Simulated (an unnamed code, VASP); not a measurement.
**One calculation of Pb, two programs**

```
CELL_PARAMETERS angstrom
0.00000 2.43755 2.43755
2.43755 0.00000 2.43755
2.43755 2.43755 0.00000
ATOMIC_POSITIONS crystal
Pb 0.00000 0.00000 0.00000
```

Alike in both runs: task single point; functional LDA; k mesh 11 × 11 × 11; occupations gaussian, width 0.6 eV; no spin polarisation.

```csv
,VASP,unnamed code
version,VASP 6.6.1,unnamed code
potentials or method,"VASP PAW LDA potentials, release 64 (Pb_d), cutoff 520 eV","plane waves (420 eV) with PAW, scalar-relativistic"
valence electrons in the cell,14,14
```

|  | VASP | unnamed code | unnamed code less VASP |
| --- | --- | --- | --- |
| pressure (GPa) | 0.3 | 0.3 | -0.04 |

LDA's correlation is that of Perdew and Zunger in VASP and of Perdew and Wang (1992) in the unnamed code.

Spin-orbit coupling is off throughout.

Run times:

- unnamed code: 1 s of wall time on 2 threads of an Arm Neoverse N1, started by `dft run input.yaml --threads 2 --pin off --max-ram 5120MiB --backend cpu --events-out ev --progress --plain --runs-dir out`.

Each run was timed once on a shared host, so it is rough. A time includes anything else that the run computed. The unnamed code was a development build.
